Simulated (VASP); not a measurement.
**As: single point with PBEsol**

As:

```xyz
2
Lattice="1.8516 1.0690 3.4335 -1.8516 1.0690 3.4335 0.0000 -2.1380 3.4335" Properties=species:S:1:pos:R:3 pbc="T T T"
As    0.0000    0.0000    2.3438
As    0.0000    0.0000    7.9567
```

This cell differs from its parent crystal: strain -0.015 along x and y, -0.015 along z.

```json
{
 "Program": "VASP 6.6.1",
 "Task": "single point",
 "Functional": "PBEsol",
 "Potentials or basis": "VASP PAW PBE potentials, release 64 (As)",
 "Cutoff": "520 eV",
 "k mesh": "18 × 18 × 18",
 "Occupations": "gaussian, width 0.15 eV",
 "Spin": "no spin polarisation"
}
```

```
Pressure               : 4.6 GPa
Largest force          : 0.561 eV/Å
Band gap on the k mesh : zero (bands 5 and 6 overlap by 0.52 eV)
```

Forces in eV/Å, atoms in the order of the input:
```
As   0.000  0.000  0.561
As   0.000  0.000 -0.561
```

Stress tensor (GPa, compression positive):
```
5.38 0.00 0.00
0.00 5.38 0.00
0.00 0.00 2.94
```

Levels at points of the mesh, in eV from the Fermi level:
| k point | band 3 | band 4 | band 5 | band 6 | band 7 | band 8 |
| --- | --- | --- | --- | --- | --- | --- |
| (0.00, 0.00, 0.00) | -2.79 | -2.19 | -2.19 | 1.64 | 2.94 | 2.94 |
| (0.50, 0.00, 0.00) | -3.02 | -2.96 | -0.46 | -0.40 | 0.04 | 1.12 |
| (0.50, 0.50, 0.00) | -6.45 | -4.64 | -4.48 | 1.16 | 5.69 | 6.96 |
| (0.50, 0.50, 0.50) | -1.91 | -1.91 | -0.60 | 0.54 | 0.54 | 1.88 |

Run time: 89 s on 1 thread of Intel(R) Xeon(R) 6975P-C (Granite Rapids) (shared host), peak memory 0.36 GiB.

Caveat: the cell differs from its parent crystal (strain -0.015 along x and y, -0.015 along z); the cell stands under pressure; the PAW data sets were made with another functional, which shifts forces and pressure a little.
